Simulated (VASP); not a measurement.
# Ti3Al5 (P4/mmm) in VASP: single point with r2SCAN

Aim: the single point of Ti3Al5 with r2SCAN.

Everything below comes from runs of VASP 6.6.1. Logs are shortened: lines on timing, memory, paths and dates and some standing lists are left out, and cuts for length are marked.

### 1 The cell of the first run

It takes space group P4/mmm (No. 123, tetragonal). The conventional cell has a = 4.093 Å, b = 4.093 Å, c = 7.909 Å, α = 90.00°, β = 90.00°, γ = 90.00°. Ti (site symmetry 4/mmm) has 8 Al at 2.84 Å and 4 Ti at 2.89 Å within 3.7 Å. Within 3.8 Å of Ti (site symmetry 4/mmm) lie 12 Al at 2.85 to 2.89 Å. Ti (site symmetry 4/mmm) has 8 Al at 2.84 Å and 4 Ti at 2.89 Å within 3.7 Å. Within 3.7 Å of Al (site symmetry 2mm) lie 6 Ti at 2.84 to 2.85 Å and 6 Al at 2.85 to 2.89 Å. Within 3.8 Å of Al (site symmetry 4/mmm) lie 8 Al at 2.85 Å and 4 Ti at 2.89 Å.

### 2 Single point, r2SCAN (strain +0.050 along x and y, -0.050 along z)

The input, POSCAR:

```
Ti3Al5
1.0
    4.0932012001      0.0000000000      0.0000000000
    0.0000000000      4.0932012001      0.0000000000
    0.0000000000      0.0000000000      7.9086853463
Ti Al
3 5
Direct
    0.0000000000      0.0000000000      0.5000000000
    0.5000000000      0.5000000000      0.0000000000
    0.5000000000      0.5000000000      0.5000000000
    0.0000000000      0.5000000000      0.2513308222
    0.0000000000      0.5000000000      0.7486691778
    0.5000000000      0.0000000000      0.2513308222
    0.5000000000      0.0000000000      0.7486691778
    0.0000000000      0.0000000000      0.0000000000
```

The input, INCAR.step1:

```
PREC = Accurate
ENCUT = 520
ISMEAR = 0
SIGMA = 0.15
LREAL = F
LASPH = T
NELM = 80
NBANDS = 36
GGA = PE
ALGO = Normal
EDIFF = 1E-4
LWAVE = T
LCHARG = F
```

The input, INCAR.step2:

```
PREC = Accurate
ENCUT = 520
EDIFF = 1E-6
ISMEAR = 0
SIGMA = 0.15
LREAL = F
LASPH = T
NELM = 80
ALGO = Normal
ISIF = 2
LWAVE = F
LCHARG = F
METAGGA = R2SCAN
LMIXTAU = T
NBANDS = 36
ISTART = 1
```

The input, KPOINTS:

```
regular mesh
0
Gamma
  10 10 6
```

Potentials or basis: VASP PAW PBE potentials, release 64 (Ti_sv, Al).

Command:

```
$ cat potpaw_PBE.64/Ti_sv/POTCAR potpaw_PBE.64/Al/POTCAR > POTCAR
$ cp INCAR.step1 INCAR
$ mpirun -np 1 vasp_std > vasp.out
$ cp INCAR.step2 INCAR
$ mpirun -np 1 vasp_std > vasp.out
```

OUTCAR:

```text
PREC = Accurate
   ENCUT = 520
   EDIFF = 1E-6
   ISMEAR = 0
   LREAL = F
   LASPH = T
   NELM = 80
   ISIF = 2
   METAGGA = R2SCAN
   ISTART = 1

 ion  position               nearest neighbor table
   1  0.000  0.000  0.500-   4 2.84   5 2.84   6 2.84   7 2.84   4 2.84   5 2.84   6 2.84   7 2.84
                             3 2.89   3 2.89   3 2.89   3 2.89
   2  0.500  0.500  0.000-   4 2.85   5 2.85   6 2.85   7 2.85   6 2.85   7 2.85   4 2.85   5 2.85
                             8 2.89   8 2.89   8 2.89   8 2.89
   3  0.500  0.500  0.500-   4 2.84   5 2.84   6 2.84   7 2.84   6 2.84   7 2.84   4 2.84   5 2.84
                             1 2.89   1 2.89   1 2.89   1 2.89
   4  0.000  0.500  0.251-   1 2.84   3 2.84   1 2.84   3 2.84   2 2.85   8 2.85   2 2.85   8 2.85
                             6 2.89   6 2.89   6 2.89   6 2.89
   5  0.000  0.500  0.749-   1 2.84   3 2.84   1 2.84   3 2.84   2 2.85   8 2.85   2 2.85   8 2.85
                             7 2.89   7 2.89   7 2.89   7 2.89
   6  0.500  0.000  0.251-   1 2.84   3 2.84   3 2.84   1 2.84   2 2.85   2 2.85   8 2.85   8 2.85
                             4 2.89   4 2.89   4 2.89   4 2.89
   7  0.500  0.000  0.749-   1 2.84   3 2.84   3 2.84   1 2.84   2 2.85   2 2.85   8 2.85   8 2.85
                             5 2.89   5 2.89   5 2.89   5 2.89
   8  0.000  0.000  0.000-   4 2.85   5 2.85   6 2.85   7 2.85   4 2.85   5 2.85   6 2.85   7 2.85
                             2 2.89   2 2.89   2 2.89   2 2.89

  LATTYP: Found a simple tetragonal cell.
 ALAT       =     4.0932012001
 C/A-ratio  =     1.9321516240

  Lattice vectors:

 A1 = (   4.0932012001,   0.0000000000,   0.0000000000)
 A2 = (   0.0000000000,   4.0932012001,   0.0000000000)
 A3 = (   0.0000000000,   0.0000000000,   7.9086853463)

Analysis of symmetry for initial positions (statically):
=====================================================================
 Subroutine PRICEL returns:
 Original cell was already a primitive cell.

 Routine SETGRP: Setting up the symmetry group for a
 simple tetragonal supercell.

 Subroutine GETGRP returns: Found 16 space group operations
 (whereof 16 operations were pure point group operations)
 out of a pool of 16 trial point group operations.

The static configuration has the point symmetry D_4h.

Analysis of symmetry for dynamics (positions and initial velocities):
=====================================================================
 Subroutine PRICEL returns:
 Original cell was already a primitive cell.

 Routine SETGRP: Setting up the symmetry group for a
 simple tetragonal supercell.

 Subroutine GETGRP returns: Found 16 space group operations
 (whereof 16 operations were pure point group operations)
 out of a pool of 16 trial point group operations.

The dynamic configuration has the point symmetry D_4h.

 Subroutine INISYM returns: Found 16 space group operations
 (whereof 16 operations are pure point group operations),
 and found     1 'primitive' translations

----------------------------------------------------------------------------------------

                                     Primitive cell

  volume of cell :     132.5045

  direct lattice vectors                    reciprocal lattice vectors
     4.093201200  0.000000000  0.000000000     0.244307561  0.000000000  0.000000000
     0.000000000  4.093201200  0.000000000     0.000000000  0.244307561  0.000000000
     0.000000000  0.000000000  7.908685346     0.000000000  0.000000000  0.126443265

  length of vectors
     4.093201200  4.093201200  7.908685346     0.244307561  0.244307561  0.126443265

  position of ions in fractional coordinates (direct lattice)
     0.000000000  0.000000000  0.500000000
     0.500000000  0.500000000  0.000000000
     0.500000000  0.500000000  0.500000000
     0.000000000  0.500000000  0.251330822
     0.000000000  0.500000000  0.748669178
     0.500000000  0.000000000  0.251330822
     0.500000000  0.000000000  0.748669178
     0.000000000  0.000000000  0.000000000

  ion indices of the primitive-cell ions
   primitive index   ion index
                 1           1
                 2           2
                 3           3
                 4           4
                 5           5
                 6           6
                 7           7
                 8           8

----------------------------------------------------------------------------------------

 KPOINTS: regular mesh

Automatic generation of k-mesh.
 Grid dimensions read from file:
 generate k-points for:   10   10    6

 Generating k-lattice:

  Cartesian coordinates                     Fractional coordinates (reciprocal lattice)
     0.024430756  0.000000000  0.000000000     0.100000000  0.000000000  0.000000000
     0.000000000  0.024430756  0.000000000     0.000000000  0.100000000  0.000000000
     0.000000000  0.000000000  0.021073878     0.000000000  0.000000000  0.166666667

  Length of vectors
     0.024430756  0.024430756  0.021073878

  Shift w.r.t. Gamma in fractional coordinates (k-lattice)
     0.000000000  0.000000000  0.000000000

 Subroutine IBZKPT returns following result:
 ===========================================

 Found     84 irreducible k-points:

 Following reciprocal coordinates:
            Coordinates               Weight
  0.000000  0.000000  0.000000      1.000000
  0.100000  0.000000  0.000000      4.000000
  0.200000  0.000000  0.000000      4.000000
  0.300000  0.000000  0.000000      4.000000
  0.400000  0.000000  0.000000      4.000000
  0.500000  0.000000  0.000000      2.000000
[... 16 lines left out ...]
  0.100000  0.000000  0.166667      8.000000
  0.200000  0.000000  0.166667      8.000000
 [... further k-points ...]
   k-points           NKPTS =     84   k-points in BZ     NKDIM =     84   number of bands    NBANDS=     36
   number of dos      NEDOS =    301   number of ions     NIONS =      8
   total plane-waves  NPLWV =  54000
   dimension x,y,z NGX =    30 NGY =   30 NGZ =   60
   dimension x,y,z NGXF=    60 NGYF=   60 NGZF=  120
   ions per type =               3   5
   NGX,Y,Z   is equivalent  to a cutoff of  12.18, 12.18, 12.61 a.u.
   NGXF,Y,Z  is equivalent  to a cutoff of  24.37, 24.37, 25.22 a.u.
 SYSTEM =  unknown system
   PREC   = accura    normal or accurate (medium, high low for compatibility)
   ISTART =      1    job   : 0-new  1-cont  2-samecut
   ICHARG =      0    charge: 1-file 2-atom 10-const
   ISPIN  =      1    spin polarized calculation?
   LNONCOLLINEAR =      F non collinear calculations
   LSORBIT =      F    spin-orbit coupling
   LASPH  =      T    aspherical Exc in radial PAW
   ENCUT  =  520.0 eV  38.22 Ry    6.18 a.u.   7.61  7.61 14.70*2*pi/ulx,y,z
   NELM   =     80;   NELMIN=  2; NELMDL=  0     # of ELM steps
   EDIFF  = 0.1E-05   stopping-criterion for ELM
   LREAL  =      F    real-space projection
   EDIFFG = 0.1E-04   stopping-criterion for IOM
   NSW    =      0    number of steps for IOM
   IBRION =     -1    ionic relax: 0-MD 1-quasi-New 2-CG
   NFREE  =      0    steps in history (QN), initial steepest desc. (CG)
   ISIF   =      2    stress and relaxation
   ISYM   =      2    0-nonsym 1-usesym 2-fastsym
   POTIM  = 0.5000    time-step for ionic-motion
   TEBEG  =    0.0;   TEEND  =   0.0 temperature during run
   PSTRESS=    0.0 pullay stress
   NELECT =      51.0000    total number of electrons
   NUPDOWN=      -1.0000    fix difference up-down
   EMIN   =  10.00;   EMAX   =-10.00  energy-range for DOS
   EFERMI =   0.00;   METHOD = LEGACY
   ISMEAR =     0;   SIGMA  =   0.15  broadening in eV -4-tet -1-fermi 0-gaus
   EFERMI_NEDOS =   21; number of points for ismear=-14 and -15
   IALGO  =     38    algorithm
   IMIX   =      4    mixing-type and parameters
     AMIX     =   0.40;   BMIX     =  1.00
     AMIX_MAG =   1.60;   BMIX_MAG =  1.00
  volume/ion in A,a.u.               =      16.56       111.77
  Fermi-wavevector in a.u.,A,eV,Ry     =   1.190844  2.250368 19.294537  1.418108
  Thomas-Fermi vector in A             =   2.326919
   LORBIT       =      0    0 simple, 1 ext, 2 COOP (PROOUT), +10 PAW based schemes
   METAGGA = R2SCAN    functional components
   LHFCALC =     F    Hartree Fock is set to
   AEXX    =    0.0000 exact exchange contribution
   IVDW    =     0    specifies the selected vdW correction
   LEPSILON=     F    determine dielectric tensor
   LRPA    =     F    only Hartree local field effects (RPA)
 non-spin polarized calculation
 Gauss-broadening in eV      SIGMA  =   0.15
  energy-cutoff  :      520.00
  volume of cell :      132.50
 maximum number of plane-waves:      3595
   NGX = 15   NGY = 15   NGZ = 29

 number of electron      51.0000004 magnetization

 Free energy of the ion-electron system (eV)
  ---------------------------------------------------
  ext. energy  EPLUGINS =         0.00000000
  ---------------------------------------------------
  free energy    TOTEN  =       -75.69256281 eV

  energy without entropy =      -75.60781572  energy(sigma->0) =      -75.65018926

 E-fermi :   8.1430     XC(G=0): -11.5323

 val. band max:        8.1418206565   @ k =   0.4000   0.2000   0.5000
 cond. band min:       8.1440265424   @ k =   0.3000   0.0000   0.1667
 fundamental gap:      0.0022058859
 Fermi energy:         8.1430313364

 k-point     1 :       0.0000    0.0000    0.0000
  band No.  band energies     occupation
      1     -51.1196      2.00000
      2     -50.9400      2.00000
      3     -50.7575      2.00000
      4     -26.3755      2.00000
      5     -26.3755      2.00000
      6     -26.3403      2.00000
[... 28 lines left out ...]
     35      10.3822      0.00000
     36      11.5358      0.00000

 k-point     2 :       0.1000    0.0000    0.0000
  band No.  band energies     occupation
      1     -51.1196      2.00000
      2     -50.9389      2.00000
      3     -50.7586      2.00000
      4     -26.3768      2.00000
      5     -26.3754      2.00000
      6     -26.3401      2.00000
[... 28 lines left out ...]
     35      10.4238      0.00000
     36      11.4360      0.00000
[... 817 lines left out ...]
     35      10.5114      0.00000
     36      11.4355      0.00000

 k-point    24 :       0.2000    0.0000    0.1667
  band No.  band energies     occupation
      1     -51.1195      2.00000
      2     -50.9359      2.00000
      3     -50.7615      2.00000
      4     -26.3801      2.00000
      5     -26.3751      2.00000
      6     -26.3390      2.00000
[... 28 lines left out ...]
     35      10.9488      0.00000
     36      11.1386      0.00000

 [... further k-points ...]
[... 5 lines left out ...]
  --------------------------------------------------------------------------------------
  -------------------------------------------------------------------------------------
  Total       -6.5042893     -6.5042893      1.3544861      0.0000000     -0.0000000      0.0000000
  in kB      -78.6465989    -78.6465989     16.3777654      0.0000000     -0.0000000      0.0000000
  external PRESSURE =     -46.9718108 kB  Pullay stress =       0.0000000 kB

 VOLUME and BASIS-vectors are now :
 -----------------------------------------------------------------------------
  energy-cutoff  :      520.00
  volume of cell :      132.50
      direct lattice vectors                 reciprocal lattice vectors
     4.093201200  0.000000000  0.000000000     0.244307561  0.000000000  0.000000000
     0.000000000  4.093201200  0.000000000     0.000000000  0.244307561  0.000000000
     0.000000000  0.000000000  7.908685346     0.000000000  0.000000000  0.126443265

 POSITION                                       TOTAL-FORCE (eV/Angst)
 -----------------------------------------------------------------------------------
      0.00000      0.00000      3.95434         0.000000      0.000000      0.000000
      2.04660      2.04660      0.00000         0.000000      0.000000      0.000000
      2.04660      2.04660      3.95434         0.000000      0.000000      0.000000
      0.00000      2.04660      1.98770         0.000000     -0.000000      0.100438
      0.00000      2.04660      5.92099        -0.000000      0.000000     -0.100438
      2.04660      0.00000      1.98770        -0.000000     -0.000000      0.100438
      2.04660      0.00000      5.92099         0.000000     -0.000000     -0.100438
      0.00000      0.00000      0.00000         0.000000      0.000000      0.000000
 -----------------------------------------------------------------------------------
    total drift:                                0.000000      0.000000      0.000000

  FREE ENERGIE OF THE ION-ELECTRON SYSTEM (eV)
  ---------------------------------------------------
  free  energy   TOTEN  =       -75.6925628068 eV

  energy  without entropy=      -75.6078157170  energy(sigma->0) =      -75.65018926
```

Run time: 13 min. Hardware: 1 thread of Intel Xeon 6975P-C (Granite Rapids), shared host; peak memory 0.44 GiB.

What came out:

```yaml
Free_energy: -75.6926 eV
Pressure: -4.7 GPa
Largest_force: 0.100 eV/Å
Band_gap_on_the_k_mesh: zero (an odd number of electrons rules out a gap without spin polarisation)
```

Forces on the atoms (eV/Å):
```
Ti   0.000  0.000  0.000
Ti   0.000  0.000  0.000
Ti   0.000  0.000  0.000
Al   0.000  0.000  0.100
Al   0.000  0.000 -0.100
Al   0.000  0.000  0.100
Al   0.000  0.000 -0.100
Al   0.000  0.000  0.000
```

Levels at points of the mesh, in eV from the Fermi level:
```csv
k point,band 22,band 23,band 24,band 25,band 26,band 27,band 28,band 29,band 30,band 31
"(0.00, 0.00, 0.00)",-1.68,-0.90,-0.86,-0.32,0.20,0.20,0.52,1.59,1.61,1.89
"(0.50, 0.00, 0.00)",-0.99,-0.44,-0.34,-0.24,-0.08,0.12,0.78,1.10,1.27,1.53
"(0.50, 0.50, 0.00)",-2.45,-2.45,-1.18,-1.18,-0.93,0.01,0.98,1.49,1.72,1.80
"(0.00, 0.00, 0.50)",-1.62,-0.85,-0.12,0.13,0.35,0.35,0.50,0.52,1.63,1.63
"(0.50, 0.00, 0.50)",-0.81,-0.46,-0.25,-0.08,-0.05,0.24,0.59,0.88,1.32,1.40
"(0.50, 0.50, 0.50)",-2.45,-1.21,-1.21,-0.85,-0.71,-0.48,1.20,1.49,1.76,1.79
```

Caveat: the cell differs from its parent crystal (strain +0.050 along x and y, -0.050 along z); the stress differs along the axes, from -8 to 2 GPa; the PAW data sets were made with another functional, which shifts forces and pressure a little.
